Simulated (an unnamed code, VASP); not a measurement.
# Co in VASP and in the unnamed code

POSCAR

```
Co
1.0
    0.0000000000      2.4897929094      2.4897929094
    2.4897929094      0.0000000000      2.4897929094
    2.4897929094      2.4897929094      0.0000000000
Co
2
Direct
    0.1250000000      0.1250000000      0.1250000000
    0.8750000000      0.8750000000      0.8750000000
```

File INCAR.step1:

```
SYSTEM = Co
ALGO     = Normal         ! electronic algorithm
EDIFF    = 1E-4           ! SCF threshold, eV
ENCUT    = 520            ! plane-wave cutoff, eV
GGA      = PE             ! functional
ISMEAR   = -1             ! smearing method
LASPH    = .TRUE.         ! aspherical terms in the spheres
LCHARG   = .FALSE.        ! write CHGCAR
LREAL    = .FALSE.        ! projectors in reciprocal space
LWAVE    = .TRUE.         ! write WAVECAR
NBANDS   = 16             ! bands
NELM     = 80             ! most SCF steps
PREC     = Accurate       ! precision mode
SIGMA    = 0.1            ! smearing width, eV
```

File INCAR.step2:

```
SYSTEM = Co
ALGO     = Normal         ! electronic algorithm
EDIFF    = 1E-6           ! SCF threshold, eV
ENCUT    = 520            ! plane-wave cutoff, eV
ISIF     = 2              ! what is computed and relaxed
ISMEAR   = -1             ! smearing method
ISTART   = 1            
LASPH    = .TRUE.         ! aspherical terms in the spheres
LCHARG   = .FALSE.        ! write CHGCAR
LMIXTAU  = .TRUE.       
LREAL    = .FALSE.        ! projectors in reciprocal space
LWAVE    = .FALSE.        ! write WAVECAR
METAGGA  = R2SCAN         ! meta-GGA
NBANDS   = 16             ! bands
NELM     = 80             ! most SCF steps
PREC     = Accurate       ! precision mode
SIGMA    = 0.1            ! smearing width, eV
```

File KPOINTS:

```
k-points
0
G
  13 13 13
  0 0 0
```

Input for the unnamed code:

```yaml
crystal:
  lattice:
    - [0.0, 2.4897929094, 2.4897929094]
    - [2.4897929094, 0.0, 2.4897929094]
    - [2.4897929094, 2.4897929094, 0.0]
  atoms:
    - { symbol: Co, position: [0.125, 0.125, 0.125] }
    - { symbol: Co, position: [0.875, 0.875, 0.875] }
hamiltonian:
  xc: r2scan
  pseudopotentials:
    kind: paw
    paw:
      Co: "pseudopotentials/Co.paw"
basis:
  ecutwfc: 500
  fft_grid_basis: typed
kpoints:
  mp_grid: { grid: [13, 13, 13], shift: [0, 0, 0] }
magnetization:
  spin_polarized: false
scf:
  occupations: { method: fermi_dirac, width: 0.1 }
  lower_state_search: "off"
output:
  stress: true
```

Alike in both runs: task single point; functional r2SCAN; k mesh 13 × 13 × 13; occupations fermi-dirac, width 0.1 eV; no spin polarisation.

```csv
,VASP,unnamed code
version,VASP 6.6.1,unnamed code
potentials or method,"VASP PAW PBE potentials, release 64 (Co)","plane waves (500 eV) with PAW, scalar-relativistic"
plane-wave cutoff (eV),520,500
valence electrons in the cell,18,34
```

|  | VASP | unnamed code | unnamed code less VASP |
| --- | --- | --- | --- |
| pressure (GPa) | -9.6 | -9.6 | 0.00 |

VASP's potentials were made for PBE, not for r2SCAN. VASP's potentials hold 18 valence electrons a cell and the unnamed code's 34, so a difference there can come from the potentials and not from the codes.

Time and hardware:

- unnamed code: 14 s of wall time on 1 thread of an Intel Xeon Platinum 8259CL (Skylake/Cascade Lake), started by `dft run input.yaml --threads 1 --pin off --max-ram 3584MiB --backend cpu --events-out ev --progress --plain --runs-dir out`.

Each run was timed once on a shared host, so it is rough. A time includes anything else that the run computed. The unnamed code was a development build.
